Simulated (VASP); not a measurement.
**Ti: single point with r2SCAN**

Crystal: Ti.

```
Ti
1.0
    -1.43355    1.43355    2.15032
     1.43355   -1.43355    2.15032
     1.43355    1.43355   -2.15032
Ti
1
Direct
  0.00000 0.00000 0.00000
```

This cell differs from its parent crystal: ratio of the length along z to the lengths across it x 1.5, volume and fractional coordinates fixed.

| Property | Result |
| --- | --- |
| Program | VASP 6.6.1 |
| Task | single point |
| Functional | r2SCAN |
| Potentials or basis | VASP PAW PBE potentials, release 64 (Ti_sv) |
| Cutoff | 520 eV |
| k mesh | 22 × 22 × 22 |
| Occupations | gaussian, width 0.15 eV |
| Spin | no spin polarisation |

```yaml
Pressure: -1.6 GPa
Band_gap_on_the_k_mesh: zero (bands 6 and 7 overlap by 1.37 eV)
```

Stress tensor (GPa, compression positive):
```
-0.95  0.00  0.00
 0.00 -0.95  0.00
 0.00  0.00 -2.90
```

Levels at points of the mesh, in eV from the Fermi level:
```tsv
k point	band 2	band 3	band 4	band 5	band 6	band 7	band 8	band 9	band 10	band 11
(0.00, 0.00, 0.00)	-33.90	-33.89	-33.89	-6.42	0.70	1.17	1.17	2.47	3.01	15.76
(0.50, 0.00, 0.00)	-34.56	-34.01	-33.95	-2.65	0.43	0.69	1.19	3.66	3.86	8.42
(0.50, 0.50, 0.00)	-34.52	-34.19	-34.10	-2.57	-1.74	3.14	3.78	3.80	4.17	11.17
(0.50, 0.50, 0.50)	-34.50	-34.09	-34.09	-2.59	-1.61	2.00	3.84	3.97	3.97	10.14
```

Wall time 13 min on 1 thread of Intel(R) Xeon(R) Platinum 8259CL CPU @ 2.50GHz (Skylake/Cascade Lake), with other jobs on the host, peak memory 0.29 GiB.

Caveat: the PAW data sets were made with another functional, which shifts forces and pressure a little.
